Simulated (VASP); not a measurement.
# Na3N in VASP: single point with PBEsol

Aim: the single point of Na3N with PBEsol.

Program: VASP 6.6.1. These are calculated values, not measurements. Logs are shortened: lines on timing, memory, paths and dates and some standing lists are left out, and cuts for length are marked.

### Step 1. The cell of the first run

The cell holds a slab with vacuum, 4 atoms: a = 3.609 Å, b = 3.609 Å, c = 24.894 Å, α = 90.00°, β = 90.00°, γ = 109.47°.

### Step 2. Single point, PBEsol

File INCAR:

```
SYSTEM = Na3N
PREC = Accurate
ENCUT = 520
EDIFF = 1E-6
ISMEAR = 0
SIGMA = 0.1
LREAL = .False.
LASPH = .True.
NELM = 120
ALGO = Normal
ISIF = 2
LWAVE = .False.
LCHARG = .False.
LDIPOL = .True.
IDIPOL = 3
DIPOL = 0.5 0.5 0.489
GGA = PS
NBANDS = 21
GGA_COMPAT = .False.
NELMDL = -8
```

File KPOINTS:

```
Automatic mesh
0
Gamma
  9 9 1
  0 0 0
```

File POSCAR:

```
Na3N
1.0
    3.6090446020      0.0000000000      0.0000000000
   -1.2030148673      3.4026398823      0.0000000000
    0.0000000000      0.0000000000     24.8935451559
Na N
3 1
Direct
    0.5000000000      0.5000000000      0.3414539772
    0.0000000000      0.0000000000      0.4559976380
    0.5000000000      0.5000000000      0.5575683848
    0.5000000000      1.0000000000      0.6013635156
```

Potentials or basis: VASP PAW PBE potentials, release 64 (Na_pv, N).

Command:

```console
$ cat potpaw_PBE.64/Na_pv/POTCAR potpaw_PBE.64/N/POTCAR > POTCAR
$ mpirun -np 1 vasp_std > vasp.out
```

OUTCAR:

```text
SYSTEM = Na3N
   PREC = Accurate
   ENCUT = 520
   EDIFF = 1E-6
   ISMEAR = 0
   LREAL = .False.
   LASPH = .True.
   NELM = 120
   ISIF = 2
   GGA = PS
   NELMDL = -8

 ion  position               nearest neighbor table
   1  0.500  0.500  0.341-
   2  0.000  0.000  0.456-
   3  0.500  0.500  0.558-   4 2.11   4 2.11
   4  0.500  0.000  0.601-   3 2.11   3 2.11

  LATTYP: Found a base centered orthorhombic cell.
 ALAT       =     4.1673657450
 B/A-ratio  =     1.4142135624
 C/A-ratio  =     5.9734486193

  Lattice vectors:

 A1 = (   3.6090446020,   0.0000000000,   0.0000000000)
 A2 = (  -1.2030148673,   3.4026398823,   0.0000000000)
 A3 = (   0.0000000000,   0.0000000000,  24.8935451559)

Analysis of symmetry for initial positions (statically):
=====================================================================
 Subroutine PRICEL returns:
 Original cell was already a primitive cell.

 Routine SETGRP: Setting up the symmetry group for a
 base centered orthorhombic supercell.

 Subroutine GETGRP returns: Found  2 space group operations
 (whereof  2 operations were pure point group operations)
 out of a pool of  8 trial point group operations.

The static configuration has the point symmetry C_2 .

Analysis of symmetry for dynamics (positions and initial velocities):
=====================================================================
 Subroutine PRICEL returns:
 Original cell was already a primitive cell.

 Routine SETGRP: Setting up the symmetry group for a
 base centered orthorhombic supercell.

 Subroutine GETGRP returns: Found  2 space group operations
 (whereof  2 operations were pure point group operations)
 out of a pool of  8 trial point group operations.

The dynamic configuration has the point symmetry C_2 .

 Subroutine INISYM returns: Found  2 space group operations
 (whereof  2 operations are pure point group operations),
 and found     1 'primitive' translations

----------------------------------------------------------------------------------------

                                     Primitive cell

  volume of cell :     305.6997

  direct lattice vectors                    reciprocal lattice vectors
     3.609044602  0.000000000  0.000000000     0.277081641  0.097963154  0.000000000
    -1.203014867  3.402639882  0.000000000     0.000000000  0.293889461  0.000000000
     0.000000000  0.000000000 24.893545156     0.000000000  0.000000000  0.040171056

  length of vectors
     3.609044602  3.609044602 24.893545156     0.293889461  0.293889461  0.040171056

  position of ions in fractional coordinates (direct lattice)
     0.500000000  0.500000000  0.341453977
     0.000000000  0.000000000  0.455997638
     0.500000000  0.500000000  0.557568385
     0.500000000  0.000000000  0.601363516

  ion indices of the primitive-cell ions
   primitive index   ion index
                 1           1
                 2           2
                 3           3
                 4           4

----------------------------------------------------------------------------------------

 KPOINTS: Automatic mesh

Automatic generation of k-mesh.
 Grid dimensions read from file:
 generate k-points for:    9    9    1

 Generating k-lattice:

  Cartesian coordinates                     Fractional coordinates (reciprocal lattice)
     0.030786849  0.010884795  0.000000000     0.111111111  0.000000000  0.000000000
     0.000000000  0.032654385  0.000000000     0.000000000  0.111111111  0.000000000
     0.000000000  0.000000000  0.040171056     0.000000000  0.000000000  1.000000000

  Length of vectors
     0.032654385  0.032654385  0.040171056

  Shift w.r.t. Gamma in fractional coordinates (k-lattice)
     0.000000000  0.000000000  0.000000000

 Subroutine IBZKPT returns following result:
 ===========================================

 Found     41 irreducible k-points:

 Following reciprocal coordinates:
            Coordinates               Weight
  0.000000  0.000000  0.000000      1.000000
  0.111111  0.000000  0.000000      2.000000
  0.000000  0.111111  0.000000      2.000000
  0.222222  0.000000  0.000000      2.000000
  0.000000  0.222222  0.000000      2.000000
  0.333333  0.000000  0.000000      2.000000
[... 16 lines left out ...]
 -0.111111  0.111111  0.000000      2.000000
  0.222222  0.222222  0.000000      2.000000
 [... further k-points ...]
   k-points           NKPTS =     41   k-points in BZ     NKDIM =     41   number of bands    NBANDS=     21
   number of dos      NEDOS =    301   number of ions     NIONS =      4
   total plane-waves  NPLWV = 150528
   dimension x,y,z NGX =    28 NGY =   28 NGZ =  192
   dimension x,y,z NGXF=    56 NGYF=   56 NGZF=  384
   ions per type =               3   1
   NGX,Y,Z   is equivalent  to a cutoff of  12.90, 12.90, 12.82 a.u.
   NGXF,Y,Z  is equivalent  to a cutoff of  25.80, 25.80, 25.64 a.u.
 SYSTEM =  Na3N
   PREC   = accura    normal or accurate (medium, high low for compatibility)
   ISTART =      0    job   : 0-new  1-cont  2-samecut
   ICHARG =      2    charge: 1-file 2-atom 10-const
   ISPIN  =      1    spin polarized calculation?
   LNONCOLLINEAR =      F non collinear calculations
   LSORBIT =      F    spin-orbit coupling
   LASPH  =      T    aspherical Exc in radial PAW
   ENCUT  =  520.0 eV  38.22 Ry    6.18 a.u.   6.71  6.71 46.29*2*pi/ulx,y,z
   NELM   =    120;   NELMIN=  2; NELMDL= -8     # of ELM steps
   EDIFF  = 0.1E-05   stopping-criterion for ELM
   LREAL  =      F    real-space projection
   EDIFFG = 0.1E-04   stopping-criterion for IOM
   NSW    =      0    number of steps for IOM
   IBRION =     -1    ionic relax: 0-MD 1-quasi-New 2-CG
   NFREE  =      0    steps in history (QN), initial steepest desc. (CG)
   ISIF   =      2    stress and relaxation
   ISYM   =      2    0-nonsym 1-usesym 2-fastsym
   POTIM  = 0.5000    time-step for ionic-motion
   TEBEG  =    0.0;   TEEND  =   0.0 temperature during run
   PSTRESS=    0.0 pullay stress
   NELECT =      26.0000    total number of electrons
   NUPDOWN=      -1.0000    fix difference up-down
   EMIN   =  10.00;   EMAX   =-10.00  energy-range for DOS
   EFERMI =   0.00;   METHOD = LEGACY
   ISMEAR =     0;   SIGMA  =   0.10  broadening in eV -4-tet -1-fermi 0-gaus
   EFERMI_NEDOS =   21; number of points for ismear=-14 and -15
   IALGO  =     38    algorithm
   IMIX   =      4    mixing-type and parameters
     AMIX     =   0.40;   BMIX     =  1.00
     AMIX_MAG =   1.60;   BMIX_MAG =  1.00
  volume/ion in A,a.u.               =      76.42       515.74
  Fermi-wavevector in a.u.,A,eV,Ry     =   0.719948  1.360504  7.052236  0.518325
  Thomas-Fermi vector in A             =   1.809274
   LORBIT       =      0    0 simple, 1 ext, 2 COOP (PROOUT), +10 PAW based schemes
   GGA     = PS    functional components
   LHFCALC =     F    Hartree Fock is set to
   AEXX    =    0.0000 exact exchange contribution
   IVDW    =     0    specifies the selected vdW correction
   LEPSILON=     F    determine dielectric tensor
   LRPA    =     F    only Hartree local field effects (RPA)
 non-spin polarized calculation
 Gauss-broadening in eV      SIGMA  =   0.10
  energy-cutoff  :      520.00
  volume of cell :      305.70
 maximum number of plane-waves:      8256
   NGX = 13   NGY = 13   NGZ = 93

 number of electron      26.0000027 magnetization

 dipolmoment           0.000000      0.000000      0.315190 electrons x Angstroem

 Free energy of the ion-electron system (eV)
  ---------------------------------------------------
  ext. energy  EPLUGINS =         0.00000000
  ---------------------------------------------------
  free energy    TOTEN  =        -7.27711866 eV

  energy without entropy =       -7.24213880  energy(sigma->0) =       -7.25962873

 E-fermi :  -3.4472     XC(G=0):  -3.0635

 val. band max:       -3.4544889836   @ k =   0.1111   0.1111   0.0000
 cond. band min:      -3.4307392572   @ k =   0.4444   0.4444   0.0000
 fundamental gap:      0.0237497265
 Fermi energy:        -3.4471726915

 k-point     1 :       0.0000    0.0000    0.0000
  band No.  band energies     occupation
      1     -28.4464      2.00000
      2     -28.4181      2.00000
      3     -28.4148      2.00000
      4     -28.2818      2.00000
      5     -28.2815      2.00000
      6     -28.2611      2.00000
[... 13 lines left out ...]
     20       2.8580      0.00000
     21       3.8921      0.00000

 k-point     2 :       0.1111    0.0000    0.0000
  band No.  band energies     occupation
      1     -28.4460      2.00000
      2     -28.4203      2.00000
      3     -28.4160      2.00000
      4     -28.2823      2.00000
      5     -28.2814      2.00000
      6     -28.2638      2.00000
[... 13 lines left out ...]
     20       3.0358      0.00000
     21       3.5726      0.00000

 k-point     3 :       0.0000    0.1111    0.0000
  band No.  band energies     occupation
      1     -28.4460      2.00000
      2     -28.4204      2.00000
      3     -28.4160      2.00000
      4     -28.2841      2.00000
      5     -28.2814      2.00000
      6     -28.2620      2.00000
[... 13 lines left out ...]
     20       3.0270      0.00000
     21       3.5421      0.00000
[... 457 lines left out ...]
 k-point    23 :      -0.1111    0.1111    0.0000
  band No.  band energies     occupation
      1     -28.4458      2.00000
      2     -28.4197      2.00000
      3     -28.4188      2.00000
      4     -28.2834      2.00000
      5     -28.2812      2.00000
      6     -28.2649      2.00000
[... 13 lines left out ...]
     20       3.0871      0.00000
     21       4.0475      0.00000

 k-point    24 :       0.2222    0.2222    0.0000
  band No.  band energies     occupation
      1     -28.4435      2.00000
      2     -28.4299      2.00000
      3     -28.4282      2.00000
      4     -28.2933      2.00000
      5     -28.2792      2.00000
      6     -28.2745      2.00000
[... 13 lines left out ...]
     20       1.6974      0.00000
     21       2.3408      0.00000

 [... further k-points ...]

------------------------ aborting loop because EDIFF is reached ----------------------------------------

 vacuum level on the upper side and lower side of the slab       (xc-potential included)         2.140        -2.362

  FORCE on cell =-STRESS in cart. coord.  units (eV):
  Direction    XX          YY          ZZ          XY          YZ          ZX
  --------------------------------------------------------------------------------------
  -------------------------------------------------------------------------------------
  Total       -0.8334974      3.0501984      0.0442007     -1.2359034      0.0000000      0.0000000
  in kB       -4.3683741     15.9861428      0.2316565     -6.4773909      0.0000000      0.0000000
  external PRESSURE =       3.9498084 kB  Pullay stress =       0.0000000 kB

 VOLUME and BASIS-vectors are now :
 -----------------------------------------------------------------------------
  energy-cutoff  :      520.00
  volume of cell :      305.70
      direct lattice vectors                 reciprocal lattice vectors
     3.609044602  0.000000000  0.000000000     0.277081641  0.097963154  0.000000000
    -1.203014867  3.402639882  0.000000000     0.000000000  0.293889461  0.000000000
     0.000000000  0.000000000 24.893545156     0.000000000  0.000000000  0.040171056

 POSITION                                       TOTAL-FORCE (eV/Angst)
 -----------------------------------------------------------------------------------
      1.20301      1.70132      8.50000         0.000000      0.000000     -0.002189
      0.00000      0.00000     11.35140         0.000000      0.000000     -0.000069
      1.20301      1.70132     13.87985         0.000000      0.000000     -0.016797
      1.80452      0.00000     14.97007        -0.000000      0.000000      0.019055
 -----------------------------------------------------------------------------------
    total drift:                                0.000000      0.000000     -0.000470

  FREE ENERGIE OF THE ION-ELECTRON SYSTEM (eV)
  ---------------------------------------------------
  free  energy   TOTEN  =        -7.2771186561 eV

  energy  without entropy=       -7.2421387959  energy(sigma->0) =       -7.25962873

 vacuum level on the upper side and lower side of the slab         4.109        -0.527
```

It took 15 min on 1 thread of Intel Xeon 8259CL, shared host; peak memory 0.52 GiB.

Results:

- Free energy: -7.2771 eV
- Largest force: 0.019 eV/Å
- Band gap on the k mesh: zero (bands 13 and 14 overlap by 0.31 eV)

Forces in eV/Å, atoms in the order of the input:
```
Na   0.000  0.000 -0.002
Na   0.000  0.000  0.000
Na   0.000  0.000 -0.017
N    0.000  0.000  0.019
```

Caveat: the PAW data sets were made with another functional, which shifts forces and pressure a little.
